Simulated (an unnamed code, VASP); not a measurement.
**TiSnTe3: VASP beside the unnamed code**

```xyz
5
Lattice="3.5536 2.0517 3.5488 -3.5536 2.0517 3.5488 0.0000 -4.1034 3.5488" Properties=species:S:1:pos:R:3 pbc="T T T"
Ti    0.0000    0.0000    5.3232
Sn    0.0000    0.0000    0.0000
Te    0.0000    2.0517    3.5488
Te   -1.7768   -1.0258    3.5488
Te    1.7768   -1.0258    3.5488
```

Alike in both runs: task relaxation of cell and atoms; functional PBE; k mesh 6 × 6 × 6; occupations gaussian, width 0.1 eV; no spin polarisation.

|  | VASP | unnamed code |
| --- | --- | --- |
| version | VASP 6.6.1 | unnamed code |
| potentials or method | VASP PAW PBE potentials, release 64 (Ti_sv, Sn_d, Te) | scalar-relativistic, plane waves, PAW |
| plane-wave cutoff (eV) | 500 | 420 |
| valence electrons in the cell | 44 | 74 |

VASP gave:

```
gap on the k mesh at the Fermi level, each at its own relaxed structure (eV)  : none
relaxed volume (Å³/atom)                                                      : 31.12
relaxed length of the cell vector where the two differ most in proportion (Å) : 5.378
```

Task: What did the unnamed code give for the same quantities?

Result: gap on the k mesh at the Fermi level, each at its own relaxed structure (eV): none; relaxed volume (Å³/atom): 31.14; relaxed length of the cell vector where the two differ most in proportion (Å): 5.380.

A gap of «none» marks a metal or a gap that the smearing closes. VASP's potentials hold 44 valence electrons a cell and the unnamed code's 74, so a difference there can come from the potentials and not from the codes.

Neither program's run includes spin-orbit coupling.

Run times:

- unnamed code: 88 s of wall time on 1 thread of an Arm Neoverse V2, started by `dft run input.yaml --threads 1 --pin off --max-ram 2560MiB --backend cpu --events-out ev --progress --plain --runs-dir out`.

Each time is that of a single run on a host shared with other jobs, which can slow it. The unnamed code's time covers its whole relaxation, of 7 steps. The unnamed code was a development build.
